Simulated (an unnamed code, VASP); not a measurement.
**Two plane-wave programs on Be3V**

File POSCAR:

```
Be3V
1.0
    0.0000000000      2.6683789050      2.6683789050
    2.6683789050      0.0000000000      2.6683789050
    2.6683789050      2.6683789050      0.0000000000
Be V
3 1
Direct
    0.2500000000      0.2500000000      0.2500000000
    0.7500000000      0.7500000000      0.7500000000
    0.5000000000      0.5000000000      0.5000000000
    0.0000000000      0.0000000000      0.0000000000
```

The input INCAR.step1:

```
SYSTEM = Be3V
PREC = Accurate
ENCUT = 520
ISMEAR = 0
SIGMA = 0.1
LREAL = .FALSE.
LASPH = .TRUE.
NELM = 150
ISPIN = 2
MAGMOM = 0 0 0 2
LMAXMIX = 4
NBANDS = 22
GGA = PE
ALGO = Normal
EDIFF = 1E-4
LWAVE = .TRUE.
LCHARG = .FALSE.
```

Contents of INCAR.step2:

```
SYSTEM = Be3V
PREC = Accurate
ENCUT = 520
EDIFF = 1E-6
ISMEAR = 0
SIGMA = 0.1
LREAL = .FALSE.
LASPH = .TRUE.
NELM = 150
ALGO = Normal
ISIF = 2
LWAVE = .FALSE.
LCHARG = .FALSE.
ISPIN = 2
MAGMOM = 0 0 0 2
LORBIT = 11
LMAXMIX = 4
METAGGA = R2SCAN
LMIXTAU = .TRUE.
NBANDS = 22
ISTART = 1
```

Contents of KPOINTS:

```
Automatic mesh
0
G
  14 14 14
  0 0 0
```

Input for the unnamed code:

```yaml
crystal:
  lattice:
    - [0.0, 2.668378905, 2.668378905]
    - [2.668378905, 0.0, 2.668378905]
    - [2.668378905, 2.668378905, 0.0]
  atoms:
    - { symbol: Be, position: [0.25, 0.25, 0.25] }
    - { symbol: Be, position: [0.75, 0.75, 0.75] }
    - { symbol: Be, position: [0.5, 0.5, 0.5] }
    - { symbol: V, position: [0.0, 0.0, 0.0], spin: 2.0 }
basis:
  ecutwfc: 500
kpoints:
  mp_grid: { grid: [14, 14, 14] }
hamiltonian:
  xc: r2scan
scf:
  occupations: { method: gaussian, width: 0.1 }
  lower_state_search: "off"
output:
  forces: true
  stress: true
  eigenvalues: true
  populations: true
magnetization:
  spin_polarized: true
```

Alike in both runs: task single point; functional r2SCAN; k mesh 14 × 14 × 14; occupations gaussian, width 0.1 eV; collinear spin.

|  | VASP | unnamed code |
| --- | --- | --- |
| version | VASP 6.6.1 | unnamed code |
| potentials or method | VASP PAW PBE potentials, release 64 (Be, V_sv) | scalar-relativistic, plane waves, PAW |
| plane-wave cutoff (eV) | 520 | 500 |
| valence electrons in the cell | 19 | 19 |

|  | VASP | unnamed code | unnamed code less VASP |
| --- | --- | --- | --- |
| gap on the k mesh at the Fermi level (eV) | none | none | - |
| pressure (GPa) | -1.9 | 1.3 | +3.19 |
| net moment per atom (μB) | 0.00 | 0.38 | +0.384 |
| size of the moment on the site where the two differ most (μB) | 0.00 | 1.31 | +1.309 |

The net moments are unlike, so the other rows may belong to different states. VASP's potentials were made for PBE, not for r2SCAN. Site moments also hang on the region over which each program counts them. A gap of «none» marks a metal or a gap that the smearing closes. The unnamed code's warnings: stability check not made.

Run times:

|  | unnamed code | VASP |
| --- | --- | --- |
| wall time | 38 s | not given |
| run on | 1 thread | 1 core |
| processor | Arm Neoverse V1 | virtual AMD Turin |
| launch command | `dft run input.yaml --threads 1 --pin off --max-ram 2560MiB --backend cpu --events-out ev --progress --plain --runs-dir out` | `mpirun -np 1 vasp_std > vasp.out` |

Each run was timed once on a host shared with other jobs, which can slow it. A run may also have computed things that aren't shown. The unnamed code was a development build.
